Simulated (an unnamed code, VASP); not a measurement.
PdSeO in VASP and in the unnamed code

```
Pd O Se
1.0
     3.37910    0.00000    0.00000
    -1.68955    2.92639    0.00000
     0.00000    0.00000   29.35268
Pd O Se
1 1 1
Direct
  0.00000 0.00000 0.31164
  0.33333 0.66667 0.34342
  0.66667 0.33333 0.26478
```

Alike in both runs: task single point; functional PBE; k mesh 12 × 12 × 1; occupations fermi-dirac, width 0.02 eV; no spin polarisation.

|  | VASP | unnamed code |
| --- | --- | --- |
| version | VASP 6.6.1 | unnamed code |
| potentials or method | VASP PAW PBE potentials, release 64 (Pd, O, Se) | plane waves, PAW |
| plane-wave cutoff (eV) | 520 | 420 |
| valence electrons in the cell | 22 | 40 |

|  | VASP | unnamed code | unnamed code less VASP |
| --- | --- | --- | --- |
| rms of the force components (eV/Å) | 0.131 | 0.127 | -0.0041 |

Atom by atom the forces differ by 0.011 eV/Å (rms over components). VASP's potentials hold 22 valence electrons a cell and the unnamed code's 40, so a difference there can come from the potentials and not from the codes.

How long it took:

- unnamed code: 6.9 s of wall time on 4 threads of an Arm Neoverse V2, started by `dft run input.yaml --threads 4 --pin off --max-ram 5529MiB --backend cpu --events-out ev --progress --plain --runs-dir out`.

Each time is that of a single run on a shared host, so it is rough. A time includes anything else that the run computed. The unnamed code was a development build. These times show the scale of the cost.
